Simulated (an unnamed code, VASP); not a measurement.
Al in VASP and in the unnamed code

```
Al
1.0
     0.00000    1.85449    2.41084
     1.85449    0.00000    2.41084
     1.85449    1.85449    0.00000
Al
1
Direct
  0.00000 0.00000 0.00000
```

Alike in both runs: task single point; functional r2SCAN; k mesh 22 × 22 × 22; occupations gaussian, width 0.15 eV; no spin polarisation.

|  | VASP | unnamed code |
| --- | --- | --- |
| version | VASP 6.6.1 | unnamed code |
| potentials or method | VASP PAW PBE potentials, release 64 (Al) | scalar-relativistic, plane waves, PAW |
| plane-wave cutoff (eV) | 520 | 500 |
| valence electrons in the cell | 3 | 3 |

|  | VASP | unnamed code | unnamed code less VASP |
| --- | --- | --- | --- |
| gap on the k mesh at the Fermi level (eV) | none | none | - |
| pressure (GPa) | 2.1 | 2.4 | +0.29 |
| traceless stress, the component that is largest in VASP (GPa) | -14.45 | -14.50 | -0.044 |

VASP's potentials were made for PBE, not for r2SCAN. A gap of «none» marks a metal or a gap that the smearing closes. With one functional, cell and mesh, what is left measures potentials, basis and numerics.

Cost of the runs:

- unnamed code: 15 s of wall time on 1 thread of an AMD EPYC 7R43 (Zen 3), started by `dft run input.yaml --threads 1 --pin off --max-ram 2560MiB --backend cpu --events-out ev --progress --plain --runs-dir out`.

Each run was timed once on a host shared with other jobs, which can slow it. A time includes anything else that the run computed. The unnamed code was a development build.
